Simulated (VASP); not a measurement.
# EuSb (P-6m2) in VASP: single point with r2SCAN

Aim: the single point of EuSb with r2SCAN.

Everything below comes from runs of VASP 6.6.1. Logs are shortened: lines on timing, memory, paths and dates and some standing lists are left out, and cuts for length are marked.

## (1) The cell of the first run

Symmetry: P-6m2, No. 187, hexagonal system. Conventional cell: a = 4.233 Å, b = 4.233 Å, c = 4.402 Å, α = 90.00°, β = 90.00°, γ = 120.00°. Within 4.5 Å of Eu (site symmetry -6m2) lie 6 Sb at 3.29 Å and 8 Eu at 4.23 to 4.40 Å. Within 4.5 Å of Sb (site symmetry -6m2) lie 6 Eu at 3.29 Å and 8 Sb at 4.23 to 4.40 Å.

## (2) Single point, r2SCAN

Contents of POSCAR:

```
EuSb
1.0
    4.2327103421      0.0000000000      0.0000000000
   -2.1163551710      3.6656346831      0.0000000000
    0.0000000000      0.0000000000      4.4023873614
Eu Sb
1 1
Direct
    0.0000000000      0.0000000000      0.0000000000
    0.6666666667      0.3333333333      0.5000000000
```

Contents of INCAR.step1:

```
SYSTEM = EuSb
  PREC = Accurate
  ENCUT = 800
  ISMEAR = 0
  SIGMA = 0.05
  LREAL = .False.
  LASPH = .True.
  NELM = 300
  NBANDS = 18
  GGA = PE
  ALGO = All
  EDIFF = 1E-5
  LWAVE = .True.
  LCHARG = .False.
  GGA_COMPAT = .False.
  LMAXMIX = 6
  ISEARCH = 1
  KPAR = 4
```

Contents of INCAR.step2:

```
SYSTEM = EuSb
  PREC = Accurate
  ENCUT = 800
  EDIFF = 1E-6
  ISMEAR = 0
  SIGMA = 0.05
  LREAL = .False.
  LASPH = .True.
  NELM = 300
  ALGO = All
  ISIF = 2
  LWAVE = .False.
  LCHARG = .True.
  METAGGA = R2SCAN
  LMIXTAU = .True.
  LVHAR = .True.
  NBANDS = 18
  ISTART = 1
  GGA_COMPAT = .False.
  LMAXMIX = 6
  ISEARCH = 1
  KPAR = 4
```

Contents of KPOINTS:

```
Automatic mesh
0
Gamma
  10 10 8
  0 0 0
```

Potentials or basis: VASP PAW PBE potentials, release 64 (Eu, Sb).

On the command line:

```bash
$ cat potpaw_PBE.64/Eu/POTCAR potpaw_PBE.64/Sb/POTCAR > POTCAR
$ cp INCAR.step1 INCAR
$ mpirun -np 4 vasp_std > vasp.out
$ cp INCAR.step2 INCAR
$ mpirun -np 4 vasp_std > vasp.out
```

OUTCAR:

```text
SYSTEM = EuSb
   PREC = Accurate
   ENCUT = 800
   EDIFF = 1E-6
   ISMEAR = 0
   LREAL = .False.
   LASPH = .True.
   NELM = 300
   ISIF = 2
   METAGGA = R2SCAN
   ISTART = 1

 ion  position               nearest neighbor table
   1  0.000  0.000  0.000-   2 3.29   2 3.29   2 3.29   2 3.29   2 3.29   2 3.29
   2  0.667  0.333  0.500-   1 3.29   1 3.29   1 3.29   1 3.29   1 3.29   1 3.29

  LATTYP: Found a hexagonal cell.
 ALAT       =     4.2327103421
 C/A-ratio  =     1.0400870850

  Lattice vectors:

 A1 = (   4.2327103421,   0.0000000000,   0.0000000000)
 A2 = (  -2.1163551710,   3.6656346831,   0.0000000000)
 A3 = (   0.0000000000,   0.0000000000,   4.4023873614)

Analysis of symmetry for initial positions (statically):
=====================================================================
 Subroutine PRICEL returns:
 Original cell was already a primitive cell.

 Routine SETGRP: Setting up the symmetry group for a
 hexagonal supercell.

 Subroutine GETGRP returns: Found 12 space group operations
 (whereof 12 operations were pure point group operations)
 out of a pool of 24 trial point group operations.

The static configuration has the point symmetry D_3h.

Analysis of symmetry for dynamics (positions and initial velocities):
=====================================================================
 Subroutine PRICEL returns:
 Original cell was already a primitive cell.

 Routine SETGRP: Setting up the symmetry group for a
 hexagonal supercell.

 Subroutine GETGRP returns: Found 12 space group operations
 (whereof 12 operations were pure point group operations)
 out of a pool of 24 trial point group operations.

The dynamic configuration has the point symmetry D_3h.

 Subroutine INISYM returns: Found 12 space group operations
 (whereof 12 operations are pure point group operations),
 and found     1 'primitive' translations

----------------------------------------------------------------------------------------

                                     Primitive cell

  volume of cell :      68.3055

  direct lattice vectors                    reciprocal lattice vectors
     4.232710342  0.000000000  0.000000000     0.236255241  0.136402027  0.000000000
    -2.116355171  3.665634683  0.000000000     0.000000000  0.272804053  0.000000000
     0.000000000  0.000000000  4.402387361     0.000000000  0.000000000  0.227149480

  length of vectors
     4.232710342  4.232710342  4.402387361     0.272804053  0.272804053  0.227149480

[... 79 lines left out ...]
   NELM   =    300;   NELMIN=  2; NELMDL=  0     # of ELM steps
   EDIFF  = 0.1E-05   stopping-criterion for ELM
   LREAL  =      F    real-space projection
   EDIFFG = 0.1E-04   stopping-criterion for IOM
   NSW    =      0    number of steps for IOM
   IBRION =     -1    ionic relax: 0-MD 1-quasi-New 2-CG
   NFREE  =      0    steps in history (QN), initial steepest desc. (CG)
   ISIF   =      2    stress and relaxation
   ISYM   =      2    0-nonsym 1-usesym 2-fastsym
   POTIM  = 0.5000    time-step for ionic-motion
   TEBEG  =    0.0;   TEEND  =   0.0 temperature during run
   PSTRESS=    0.0 pullay stress
   NELECT =      22.0000    total number of electrons
   NUPDOWN=      -1.0000    fix difference up-down
   EMIN   =  10.00;   EMAX   =-10.00  energy-range for DOS
   EFERMI =   0.00;   METHOD = LEGACY
   ISMEAR =     0;   SIGMA  =   0.05  broadening in eV -4-tet -1-fermi 0-gaus
   EFERMI_NEDOS =   21; number of points for ismear=-14 and -15
   IALGO  =     58    algorithm
   IMIX   =      4    mixing-type and parameters
     AMIX     =   0.40;   BMIX     =  1.00
     AMIX_MAG =   1.60;   BMIX_MAG =  1.00
  volume/ion in A,a.u.               =      34.15       230.47
  Fermi-wavevector in a.u.,A,eV,Ry     =   1.122183  2.120619 17.133748  1.259295
  Thomas-Fermi vector in A             =   2.258842
   LORBIT       =      0    0 simple, 1 ext, 2 COOP (PROOUT), +10 PAW based schemes
   METAGGA = R2SCAN    functional components
   LHFCALC =     F    Hartree Fock is set to
   AEXX    =    0.0000 exact exchange contribution
   IVDW    =     0    specifies the selected vdW correction
   LEPSILON=     F    determine dielectric tensor
   LRPA    =     F    only Hartree local field effects (RPA)
 non-spin polarized calculation
 Gauss-broadening in eV      SIGMA  =   0.05
  energy-cutoff  :      800.00
  volume of cell :       68.31
 maximum number of plane-waves:      3536
 NGX is ok and might be reduce to    40

 number of electron      22.0000001 magnetization

 Free energy of the ion-electron system (eV)
  ---------------------------------------------------
  ext. energy  EPLUGINS =         0.00000000
  ---------------------------------------------------
  free energy    TOTEN  =       -59.68159143 eV

  energy without entropy =      -59.67485082  energy(sigma->0) =      -59.67822113

 E-fermi :   4.0742     XC(G=0):  -9.8296

 val. band max:        4.0694335282   @ k =   0.1000   0.1000   0.0000
 cond. band min:       4.1018987074   @ k =   0.0000   0.0000   0.0000
 fundamental gap:      0.0324651792
 Fermi energy:         4.0741930607

 k-point     1 :       0.0000    0.0000    0.0000
  band No.  band energies     occupation
      1     -38.6195      2.00000
      2     -17.0648      2.00000
      3     -17.0648      2.00000
      4     -16.6538      2.00000
      5      -5.6723      2.00000
      6       2.5027      2.00000
[... 481 lines left out ...]
      5      -4.4600      2.00000
      6       0.8168      2.00000
[... 10 lines left out ...]
     17       7.3378      0.00000
     18       7.9770      0.00000

 [... further k-points ...]

------------------------ aborting loop because EDIFF is reached ----------------------------------------

  FORCE on cell =-STRESS in cart. coord.  units (eV):
  Direction    XX          YY          ZZ          XY          YZ          ZX
  --------------------------------------------------------------------------------------
  -------------------------------------------------------------------------------------
  Total       -0.3485316     -0.3485316     -3.4309116     -0.0000000      0.0000000      0.0000000
  in kB       -8.1751686     -8.1751686    -80.4755820     -0.0000000      0.0000000      0.0000000
  external PRESSURE =     -32.2753064 kB  Pullay stress =       0.0000000 kB

 VOLUME and BASIS-vectors are now :
 -----------------------------------------------------------------------------
  energy-cutoff  :      800.00
  volume of cell :       68.31
      direct lattice vectors                 reciprocal lattice vectors
     4.232710342  0.000000000  0.000000000     0.236255241  0.136402027  0.000000000
    -2.116355171  3.665634683  0.000000000     0.000000000  0.272804053  0.000000000
     0.000000000  0.000000000  4.402387361     0.000000000  0.000000000  0.227149480

 POSITION                                       TOTAL-FORCE (eV/Angst)
 -----------------------------------------------------------------------------------
      0.00000      0.00000      0.00000        -0.000000     -0.000000      0.000000
      2.11636      1.22188      2.20119         0.000000      0.000000      0.000000
 -----------------------------------------------------------------------------------
    total drift:                               -0.000000      0.000000     -0.000000

  FREE ENERGIE OF THE ION-ELECTRON SYSTEM (eV)
  ---------------------------------------------------
  free  energy   TOTEN  =       -59.6815914264 eV

  energy  without entropy=      -59.6748521355  energy(sigma->0) =      -59.67822178
```

OUTCAR.step1:

```text
SYSTEM = EuSb
   PREC = Accurate
   ENCUT = 800
   ISMEAR = 0
   LREAL = .False.
   LASPH = .True.
[... 727 lines left out ...]
      0.00000      0.00000      0.00000         0.000000     -0.000000      0.000000
      2.11636      1.22188      2.20119        -0.000000      0.000000      0.000000
 -----------------------------------------------------------------------------------
    total drift:                               -0.000000      0.000000     -0.000000

  FREE ENERGIE OF THE ION-ELECTRON SYSTEM (eV)
  ---------------------------------------------------
  free  energy   TOTEN  =       -10.1114752401 eV

  energy  without entropy=      -10.0733858736  energy(sigma->0) =      -10.09243056
```

Run time: 15 min. Hardware: 4 MPI ranks of Intel Xeon Platinum 8259CL at 2.50GHz (Skylake/Cascade Lake), shared host; peak memory 0.55 GiB.

Results:

```
Free energy            : -59.6816 eV
Pressure               : -3.2 GPa
Band gap on the k mesh : zero (bands 11 and 12 overlap by 0.04 eV)
```

Stress tensor (GPa, compression positive):
```
-0.82  0.00  0.00
 0.00 -0.82  0.00
 0.00  0.00 -8.05
```

Caveat: the stress differs along the axes, from -8 to -1 GPa; the PAW data sets were made with another functional, which shifts forces and pressure a little; spin-orbit coupling is left out, which moves the levels of the heavy elements; semilocal functionals describe open f shells poorly, which spoils levels, moments and volumes.

The gap in the log of VASP goes by the Fermi energy; the results here count the filled bands.